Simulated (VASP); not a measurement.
Set up this calculation in VASP 6.6.1, as the native input.

```yaml
Task: single point
Functional: r2SCAN
Potentials_or_basis: VASP PAW PBE potentials, release 64 (Cd, Te)
Cutoff: 440 eV
k_mesh: 4 × 4 × 2
Occupations: fermi-dirac, width 0.05 eV
Spin: no spin polarisation
Dipole_correction: no
Further_INCAR_settings: ALGO = Normal; EDIFF = 1e-06; NBANDS = 36
```

The system is CdTe.

```
CELL_PARAMETERS angstrom
3.25510 -3.25510 0.00000
0.00000 3.25510 -3.25510
6.47021 6.47021 6.47021
ATOMIC_POSITIONS crystal
Cd 0.00000 0.00000 0.99960
Cd 0.33333 0.66667 0.33293
Cd 0.66667 0.33333 0.66627
Te 0.00000 0.00000 0.25040
Te 0.33333 0.66667 0.58373
Te 0.66667 0.33333 0.91707
```

These files were run (other wordings do the same):

POSCAR

```
CdTe
1.0
    3.2551030000     -3.2551030000      0.0000000000
    0.0000000000      3.2551030000     -3.2551030000
    6.4702110000      6.4702110000      6.4702110000
Cd Te
3 3
Direct
    0.0000000000      0.0000000000      0.9996020000
    0.3333330000      0.6666670000      0.3329350000
    0.6666670000      0.3333330000      0.6662690000
    0.0000000000      0.0000000000      0.2503980000
    0.3333330000      0.6666670000      0.5837310000
    0.6666670000      0.3333330000      0.9170650000
```

INCAR.step1

```
PREC     = Accurate       # precision mode
ENCUT    = 440            # plane-wave cutoff, eV
ISMEAR   = -1             # smearing method
SIGMA    = 0.05           # smearing width, eV
LREAL    = False          # projectors in reciprocal space
LASPH    = True           # aspherical terms in the spheres
NELM     = 120            # most SCF steps
NBANDS   = 36             # bands
GGA      = PE             # functional
ALGO     = Normal         # electronic algorithm
EDIFF    = 1E-5           # SCF threshold, eV
LWAVE    = True           # write WAVECAR
LCHARG   = False          # write CHGCAR
GGA_COMPAT= False
```

INCAR.step2

```
PREC     = Accurate       # precision mode
ENCUT    = 440            # plane-wave cutoff, eV
EDIFF    = 1E-6           # SCF threshold, eV
ISMEAR   = -1             # smearing method
SIGMA    = 0.05           # smearing width, eV
LREAL    = False          # projectors in reciprocal space
LASPH    = True           # aspherical terms in the spheres
NELM     = 120            # most SCF steps
ALGO     = Normal         # electronic algorithm
ISIF     = 2              # what is computed and relaxed
LWAVE    = False          # write WAVECAR
LCHARG   = False          # write CHGCAR
METAGGA  = R2SCAN         # meta-GGA
LMIXTAU  = True         
NBANDS   = 36             # bands
ISTART   = 1            
GGA_COMPAT= False
```

KPOINTS

```
Automatic mesh
0
Gamma
  4 4 2
```

Potentials or basis: VASP PAW PBE potentials, release 64 (Cd, Te).

Command:

```bash
$ cat potpaw_PBE.64/Cd/POTCAR potpaw_PBE.64/Te/POTCAR > POTCAR
$ cp INCAR.step1 INCAR
$ mpirun -np 1 vasp_std > vasp.out
$ cp INCAR.step2 INCAR
$ mpirun -np 1 vasp_std > vasp.out
```

It gave:

```json
{"Pressure": "1.3 GPa", "Largest force": "0.012 eV/Å", "Band gap on the k mesh": "1.22 eV"}
```

Caveat: the PAW data sets were made with another functional, which shifts forces and pressure a little; spin-orbit coupling is left out, which moves the levels of the heavy elements.

Run time: 4.1 min on 1 thread of Intel(R) Xeon(R) Platinum 8488C (Sapphire Rapids), with other jobs on the host, peak memory 0.31 GiB.
